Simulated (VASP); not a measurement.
# BeC2 (I4/mmm) in VASP: a series of runs

Runs on BeC2. Level: LDA. Tasks: single point, relaxation of cell and atoms.

Everything below comes from runs of VASP 6.6.1. Logs are shortened: lines on timing, memory, paths and dates and some standing lists are left out, and cuts for length are marked.

### 1 The cell of the first run

The structure is tetragonal, space group I4/mmm (No. 139). Conventional cell: a = 3.551 Å, b = 3.551 Å, c = 4.642 Å, α = 90.00°, β = 90.00°, γ = 90.00°. Be (site symmetry 4/mmm) has 2 C at 1.70 Å within 2.3 Å. Within 1.7 Å of C (site symmetry 4mm) lie 1 C at 1.24 Å and 1 Be at 1.70 Å.

### 2 Single point, LDA

The input, INCAR:

```
  ALGO = Normal
  EDIFF = 1E-6
  ENCUT = 520
  ISIF = 2
  ISMEAR = 0
  LASPH = T
  LCHARG = F
  LREAL = F
  LWAVE = F
  NBANDS = 12
  NELM = 100
  PREC = Accurate
  SIGMA = 0.02
```

The input, KPOINTS:

```
k-points
0
Gamma
  12 12 12
```

The input, POSCAR:

```
BeC2
1.0
   -1.7757233718      1.7757233718      2.3208842340
    1.7757233718     -1.7757233718      2.3208842340
    1.7757233718      1.7757233718     -2.3208842340
Be C
1 2
Direct
    0.0000000000      0.0000000000      0.0000000000
    0.6340594767      0.6340594767      0.0000000000
    0.3659405233      0.3659405233      0.0000000000
```

Potentials or basis: VASP PAW LDA potentials, release 64 (Be, C).

Command:

```bash
$ cat potpaw_LDA.64/Be/POTCAR potpaw_LDA.64/C/POTCAR > POTCAR
$ mpirun -np 1 vasp_std > vasp.out
```

OUTCAR:

```text
EDIFF = 1E-6
   ENCUT = 520
   ISIF = 2
   ISMEAR = 0
   LASPH = T
   LREAL = F
   NELM = 100
   PREC = Accurate

 ion  position               nearest neighbor table
   1  0.000  0.000  0.000-   2 1.70   3 1.70
   2  0.634  0.634  0.000-   3 1.24   1 1.70
   3  0.366  0.366  0.000-   2 1.24   1 1.70

  LATTYP: Found a body centered tetragonal cell.
 ALAT       =     3.5514467436
 C/A-ratio  =     1.3070077642

  Lattice vectors:

 A1 = (  -1.7757233718,   1.7757233718,   2.3208842340)
 A2 = (   1.7757233718,  -1.7757233718,   2.3208842340)
 A3 = (   1.7757233718,   1.7757233718,  -2.3208842340)

Analysis of symmetry for initial positions (statically):
=====================================================================
 Subroutine PRICEL returns:
 Original cell was already a primitive cell.

 Routine SETGRP: Setting up the symmetry group for a
 body centered tetragonal supercell.

 Subroutine GETGRP returns: Found 16 space group operations
 (whereof 16 operations were pure point group operations)
 out of a pool of 16 trial point group operations.

The static configuration has the point symmetry D_4h.

Analysis of symmetry for dynamics (positions and initial velocities):
=====================================================================
 Subroutine PRICEL returns:
 Original cell was already a primitive cell.

 Routine SETGRP: Setting up the symmetry group for a
 body centered tetragonal supercell.

 Subroutine GETGRP returns: Found 16 space group operations
 (whereof 16 operations were pure point group operations)
 out of a pool of 16 trial point group operations.

The dynamic configuration has the point symmetry D_4h.

 Subroutine INISYM returns: Found 16 space group operations
 (whereof 16 operations are pure point group operations),
 and found     1 'primitive' translations

----------------------------------------------------------------------------------------

                                     Primitive cell

  volume of cell :      29.2728

  direct lattice vectors                    reciprocal lattice vectors
    -1.775723372  1.775723372  2.320884234     0.000000000  0.281575389  0.215435131
     1.775723372 -1.775723372  2.320884234     0.281575389  0.000000000  0.215435131
     1.775723372  1.775723372 -2.320884234     0.281575389  0.281575389  0.000000000

  length of vectors
     3.419486893  3.419486893  3.419486893     0.354537721  0.354537721  0.398207735

  position of ions in fractional coordinates (direct lattice)
     0.000000000  0.000000000  0.000000000
     0.634059477  0.634059477  0.000000000
     0.365940523  0.365940523  0.000000000

  ion indices of the primitive-cell ions
   primitive index   ion index
                 1           1
                 2           2
                 3           3

----------------------------------------------------------------------------------------

 KPOINTS: k-points

Automatic generation of k-mesh.
 Grid dimensions read from file:
 generate k-points for:   12   12   12

 Generating k-lattice:

  Cartesian coordinates                     Fractional coordinates (reciprocal lattice)
     0.000000000  0.023464616  0.017952928     0.083333333 -0.000000000  0.000000000
     0.023464616  0.000000000  0.017952928    -0.000000000  0.083333333  0.000000000
     0.023464616  0.023464616  0.000000000     0.000000000  0.000000000  0.083333333

  Length of vectors
     0.029544810  0.029544810  0.033183978

  Shift w.r.t. Gamma in fractional coordinates (k-lattice)
     0.000000000  0.000000000  0.000000000

 Subroutine IBZKPT returns following result:
 ===========================================

 Found    163 irreducible k-points:

 Following reciprocal coordinates:
            Coordinates               Weight
  0.000000  0.000000  0.000000      1.000000
  0.083333 -0.000000  0.000000      8.000000
  0.166667  0.000000 -0.000000      8.000000
  0.250000  0.000000 -0.000000      8.000000
  0.333333 -0.000000  0.000000      8.000000
  0.416667  0.000000 -0.000000      8.000000
[... 16 lines left out ...]
  0.500000  0.166667  0.000000     16.000000
 -0.416667  0.166667  0.000000     16.000000
 [... further k-points ...]
   k-points           NKPTS =    163   k-points in BZ     NKDIM =    163   number of bands    NBANDS=     12
   number of dos      NEDOS =    301   number of ions     NIONS =      3
   total plane-waves  NPLWV =  21952
   dimension x,y,z NGX =    28 NGY =   28 NGZ =   28
   dimension x,y,z NGXF=    56 NGYF=   56 NGZF=   56
   ions per type =               1   2
   NGX,Y,Z   is equivalent  to a cutoff of  13.61, 13.61, 13.61 a.u.
   NGXF,Y,Z  is equivalent  to a cutoff of  27.23, 27.23, 27.23 a.u.
 SYSTEM =  unknown system
   PREC   = accura    normal or accurate (medium, high low for compatibility)
   ISTART =      0    job   : 0-new  1-cont  2-samecut
   ICHARG =      2    charge: 1-file 2-atom 10-const
   ISPIN  =      1    spin polarized calculation?
   LNONCOLLINEAR =      F non collinear calculations
   LSORBIT =      F    spin-orbit coupling
   LASPH  =      T    aspherical Exc in radial PAW
   ENCUT  =  520.0 eV  38.22 Ry    6.18 a.u.   6.36  6.36  6.36*2*pi/ulx,y,z
   NELM   =    100;   NELMIN=  2; NELMDL= -5     # of ELM steps
   EDIFF  = 0.1E-05   stopping-criterion for ELM
   LREAL  =      F    real-space projection
   EDIFFG = 0.1E-04   stopping-criterion for IOM
   NSW    =      0    number of steps for IOM
   IBRION =     -1    ionic relax: 0-MD 1-quasi-New 2-CG
   NFREE  =      0    steps in history (QN), initial steepest desc. (CG)
   ISIF   =      2    stress and relaxation
   ISYM   =      2    0-nonsym 1-usesym 2-fastsym
   POTIM  = 0.5000    time-step for ionic-motion
   TEBEG  =    0.0;   TEEND  =   0.0 temperature during run
   PSTRESS=    0.0 pullay stress
   NELECT =      10.0000    total number of electrons
   NUPDOWN=      -1.0000    fix difference up-down
   EMIN   =  10.00;   EMAX   =-10.00  energy-range for DOS
   EFERMI =   0.00;   METHOD = LEGACY
   ISMEAR =     0;   SIGMA  =   0.02  broadening in eV -4-tet -1-fermi 0-gaus
   EFERMI_NEDOS =   21; number of points for ismear=-14 and -15
   IALGO  =     38    algorithm
   IMIX   =      4    mixing-type and parameters
     AMIX     =   0.40;   BMIX     =  1.00
     AMIX_MAG =   1.60;   BMIX_MAG =  1.00
  volume/ion in A,a.u.               =       9.76        65.85
  Fermi-wavevector in a.u.,A,eV,Ry     =   1.144424  2.162647 17.819623  1.309705
  Thomas-Fermi vector in A             =   2.281116
   LORBIT       =      0    0 simple, 1 ext, 2 COOP (PROOUT), +10 PAW based schemes
   GGA     = CA    functional components
   LHFCALC =     F    Hartree Fock is set to
   AEXX    =    0.0000 exact exchange contribution
   IVDW    =     0    specifies the selected vdW correction
   LEPSILON=     F    determine dielectric tensor
   LRPA    =     F    only Hartree local field effects (RPA)
 non-spin polarized calculation
 Gauss-broadening in eV      SIGMA  =   0.02
  energy-cutoff  :      520.00
  volume of cell :       29.27
 maximum number of plane-waves:       807
 NGX is ok and might be reduce to    28
   NGX = 13   NGY = 13   NGZ = 13

 number of electron      10.0000001 magnetization

 Free energy of the ion-electron system (eV)
  ---------------------------------------------------
  ext. energy  EPLUGINS =         0.00000000
  ---------------------------------------------------
  free energy    TOTEN  =       -21.67433411 eV

  energy without entropy =      -21.67433411  energy(sigma->0) =      -21.67433411

 E-fermi :   2.5629     XC(G=0): -10.3526

 val. band max:        2.4593555737   @ k =  -0.1667   0.1667   0.1667
 cond. band min:       4.4331054592   @ k =   0.5000   0.5000  -0.0000
 fundamental gap:      1.9737498855
 Fermi energy:         2.5628944310

 k-point     1 :       0.0000    0.0000    0.0000
  band No.  band energies     occupation
      1     -11.6601      2.00000
      2      -1.9648      2.00000
      3      -0.6600      2.00000
      4       2.4262      2.00000
      5       2.4262      2.00000
      6       6.5120      0.00000
      7       6.5120      0.00000
      8      10.4473      0.00000
      9      10.4473      0.00000
     10      12.4593      0.00000
     11      15.1559      0.00000
     12      16.0484      0.00000

 k-point     2 :       0.0833   -0.0000    0.0000
  band No.  band energies     occupation
      1     -11.5986      2.00000
      2      -2.1122      2.00000
      3      -0.6815      2.00000
      4       2.3000      2.00000
      5       2.3360      2.00000
      6       6.5643      0.00000
      7       6.5876      0.00000
      8      10.2909      0.00000
      9      10.4674      0.00000
     10      12.4071      0.00000
     11      15.5109      0.00000
     12      15.6024      0.00000

 k-point     3 :       0.1667    0.0000   -0.0000
  band No.  band energies     occupation
      1     -11.4223      2.00000
      2      -2.5248      2.00000
      3      -0.7404      2.00000
      4       2.0005      2.00000
      5       2.1311      2.00000
      6       6.5709      0.00000
      7       6.6617      0.00000
      8      10.1640      0.00000
      9      10.7039      0.00000
     10      12.2709      0.00000
     11      15.3446      0.00000
     12      16.5446      0.00000
[... 286 lines left out ...]
 k-point    23 :       0.5000    0.1667    0.0000
  band No.  band energies     occupation
      1     -10.4454      2.00000
      2      -4.0229      2.00000
      3      -1.4046      2.00000
      4       0.2928      2.00000
      5       1.3970      2.00000
      6       6.0915      0.00000
      7       7.3496      0.00000
      8      10.8362      0.00000
      9      12.3553      0.00000
     10      13.2507      0.00000
     11      17.5079      0.00000
     12      20.2354      0.00000

 k-point    24 :      -0.4167    0.1667    0.0000
  band No.  band energies     occupation
      1     -10.6394      2.00000
      2      -3.6437      2.00000
      3      -1.5151      2.00000
      4       0.6548      2.00000
      5       1.5505      2.00000
      6       6.1147      0.00000
      7       7.4444      0.00000
      8      10.1853      0.00000
      9      11.9315      0.00000
     10      12.9556      0.00000
     11      17.6086      0.00000
     12      19.6966      0.00000

 [... further k-points ...]

------------------------ aborting loop because EDIFF is reached ----------------------------------------

  FORCE on cell =-STRESS in cart. coord.  units (eV):
  Direction    XX          YY          ZZ          XY          YZ          ZX
  --------------------------------------------------------------------------------------
  -------------------------------------------------------------------------------------
  Total        0.0288536      0.0288536      0.0493290      0.0000000      0.0000000     -0.0000000
  in kB        1.5792334      1.5792334      2.6999082      0.0000000      0.0000000     -0.0000000
  external PRESSURE =       1.9527916 kB  Pullay stress =       0.0000000 kB

 VOLUME and BASIS-vectors are now :
 -----------------------------------------------------------------------------
  energy-cutoff  :      520.00
  volume of cell :       29.27
      direct lattice vectors                 reciprocal lattice vectors
    -1.775723372  1.775723372  2.320884234     0.000000000  0.281575389  0.215435131
     1.775723372 -1.775723372  2.320884234     0.281575389  0.000000000  0.215435131
     1.775723372  1.775723372 -2.320884234     0.281575389  0.281575389  0.000000000

 POSITION                                       TOTAL-FORCE (eV/Angst)
 -----------------------------------------------------------------------------------
      0.00000      0.00000      0.00000         0.000000      0.000000     -0.000000
      0.00000      0.00000      2.94316        -0.000000     -0.000000      0.125214
      0.00000      0.00000      1.69861         0.000000      0.000000     -0.125214
 -----------------------------------------------------------------------------------
    total drift:                               -0.000000     -0.000000      0.000000

  FREE ENERGIE OF THE ION-ELECTRON SYSTEM (eV)
  ---------------------------------------------------
  free  energy   TOTEN  =       -21.6743341133 eV

  energy  without entropy=      -21.6743341133  energy(sigma->0) =      -21.67433411
```

Run time: 25 s. Hardware: 1 thread of Intel Xeon Platinum 8559C (Emerald Rapids), shared host; peak memory 0.17 GiB.

What came out:

```yaml
Free_energy: -21.6743 eV
Pressure: 0.2 GPa
Largest_force: 0.125 eV/Å
Band_gap_on_the_k_mesh: 1.97 eV (least direct gap 2.75 eV)
```

Forces on the atoms (eV/Å):
```
Be   0.000  0.000  0.000
C    0.000  0.000  0.125
C    0.000  0.000 -0.125
```

A k mesh can miss the band edges.

### 3 Relaxation of cell and atoms, LDA

This run uses another cell than the first one, of 9.74 Å³/atom.

The input, INCAR:

```
PREC     = Accurate       # precision mode
ENCUT    = 600            # plane-wave cutoff, eV
EDIFF    = 1E-7           # SCF threshold, eV
ISMEAR   = 0              # smearing method
SIGMA    = 0.02           # smearing width, eV
LREAL    = F              # projectors in reciprocal space
LASPH    = T              # aspherical terms in the spheres
NELM     = 100            # most SCF steps
ALGO     = Normal         # electronic algorithm
ISIF     = 3              # what is computed and relaxed
LWAVE    = F              # write WAVECAR
LCHARG   = F              # write CHGCAR
IBRION   = 2              # ionic algorithm
NSW      = 100            # ionic steps
EDIFFG   = -0.005         # ionic threshold
```

The input, KPOINTS:

```
Automatic mesh
0
Gamma
  12 12 12
```

The input, POSCAR:

```
BeC2
1.0
   -1.7736915149      1.7736915149      2.3214587295
    1.7736915149     -1.7736915149      2.3214587295
    1.7736915149      1.7736915149     -2.3214587295
Be C
1 2
Direct
    0.0000000000      0.0000000000      0.0000000000
    0.6340425263      0.6340425263      0.0000000000
    0.3659574737      0.3659574737      0.0000000000
```

Potentials or basis: VASP PAW LDA potentials, release 64 (Be, C).

Command:

```bash
$ cat potpaw_LDA.64/Be/POTCAR potpaw_LDA.64/C/POTCAR > POTCAR
$ mpirun -np 1 vasp_std > vasp.out
```

Run time: 90 s. Hardware: 1 thread of Intel Xeon Platinum 8559C (Emerald Rapids), shared host; peak memory 0.18 GiB.

The run converged. Its results:

| Property | Result |
| --- | --- |
| Free energy | -21.6777 eV |
| Relaxed volume | 9.76 Å³/atom |
| Relaxed cell | a = 3.419 Å, b = 3.419 Å, c = 3.419 Å, α = 117.38°, β = 117.38°, γ = 94.60° |
| Space group after relaxing (to 0.1 Å) | I4/mmm (No. 139) |
| Energy gained by relaxing | 0.1 meV/atom |
| Ionic steps | 10 |
| Pressure after relaxing | 0.0 GPa |
| Band gap on the k mesh | 1.97 eV (least direct gap 2.74 eV) |

Step by step:
```csv
step,energy change (eV),largest force (eV/Å),pressure (GPa),volume (Å³)
1,0.0000,0.1134,0.02,29.21
2,0.0036,0.7814,-1.33,29.22
3,-0.0001,0.0037,-0.16,29.21
4,-0.0001,0.0027,0.31,29.18
5,-0.0001,0.0002,0.09,29.20
6,-0.0001,0.0049,0.07,29.21
7,-0.0002,0.0175,0.00,29.26
8,-0.0002,0.0232,-0.02,29.28
9,-0.0002,0.0058,0.01,29.29
10,-0.0002,0.0016,0.02,29.29
```

Final structure:
```xyz
3
Lattice="-1.7770 1.7770 2.3188 1.7770 -1.7770 2.3188 1.7770 1.7770 -2.3188" Properties=species:S:1:pos:R:3 pbc="T T T"
Be    1.7770    1.7770   -2.3188
C     0.0000    0.0000    2.9416
C     0.0000    0.0000    1.6961
```

Levels at points of the mesh, in eV from the valence-band top:
```tsv
k point	band 1	band 2	band 3	band 4	band 5	band 6	band 7	band 8	band 9
(0.00, 0.00, 0.00)	-14.11	-4.42	-3.14	-0.03	-0.03	4.04	4.04	7.98	7.98
(0.50, 0.00, 0.00)	-12.96	-6.86	-3.44	-1.32	-0.79	3.09	3.58	9.49	9.59
(0.50, 0.50, 0.00)	-12.66	-5.43	-5.12	-3.42	-0.76	1.97	7.27	9.15	10.13
(0.50, 0.50, 0.50)	-12.32	-7.41	-3.35	-3.35	-2.06	6.72	7.01	8.59	8.59
```

A k mesh can miss the band edges.
